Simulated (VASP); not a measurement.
Set up this calculation in VASP 6.6.1, as the native input.

```
Task                   : relaxation of the atoms
Functional             : PBEsol
Potentials or basis    : VASP PAW PBE potentials, release 64 (C, H)
Cutoff                 : 520 eV
k mesh                 : 6 × 6 × 1
Occupations            : fermi-dirac, width 0.05 eV
Spin                   : no spin polarisation
Dipole correction      : no
Further INCAR settings : ALGO = Normal; EDIFF = 1e-06; IBRION = 2; EDIFFG = -0.03; NSW = 100
```

The structure of HC6 lies in POSCAR:

```
HC6
1.0
    1.7769010000     -1.7769010000      0.0000000000
    0.0000000000      1.7769010000     -1.7769010000
   15.1680840000     15.1680840000     15.1680840000
C H
12 2
Direct
    0.9904930000      0.9954450000      0.7035610000
    0.0062610000      0.9994980000      0.4721360000
    0.0040340000      0.9880900000      0.2944270000
    0.9832390000      0.0172040000      0.5296150000
    0.3545260000      0.6632510000      0.3138050000
    0.3170990000      0.6576950000      0.5484070000
    0.3443750000      0.6922220000      0.3734720000
    0.3305850000      0.6659480000      0.6078780000
    0.6642060000      0.3471160000      0.3924280000
    0.6631570000      0.3382090000      0.6254060000
    0.6674860000      0.3459130000      0.4507270000
    0.6615780000      0.3230470000      0.6841950000
    0.9940410000      0.0030480000      0.7487860000
    0.9935410000      0.9813540000      0.2517360000
```

These files were run (other wordings do the same):

INCAR

```
ALGO = Normal
EDIFF = 1E-6
EDIFFG = -0.03
ENCUT = 520
GGA = PS
IBRION = 2
ISIF = 2
ISMEAR = -1
LASPH = True
LCHARG = False
LREAL = False
LWAVE = False
NELM = 80
NSW = 100
PREC = Accurate
SIGMA = 0.05
```

KPOINTS

```
k-points
0
Gamma
  6 6 1
```

Potentials or basis: VASP PAW PBE potentials, release 64 (C, H).

The run is started by

```console
$ cat potpaw_PBE.64/C/POTCAR potpaw_PBE.64/H/POTCAR > POTCAR
$ mpirun -np 1 vasp_std > vasp.out
```

It gave:

```yaml
Energy_gained_by_relaxing: 29.6 meV/atom
Ionic_steps: 20
Largest_force_after_relaxing: 0.028 eV/Å
Band_gap_on_the_k_mesh: 2.76 eV
```

Caveat: the k points lie up to 0.48 Å⁻¹ apart; there is no dipole correction, which matters where the two faces differ; the PAW data sets were made with another functional, which shifts forces and pressure a little.

It took 15 min on 1 thread of Intel(R) Xeon(R) Platinum 8488C (Sapphire Rapids), with other jobs on the host, peak memory 0.29 GiB.
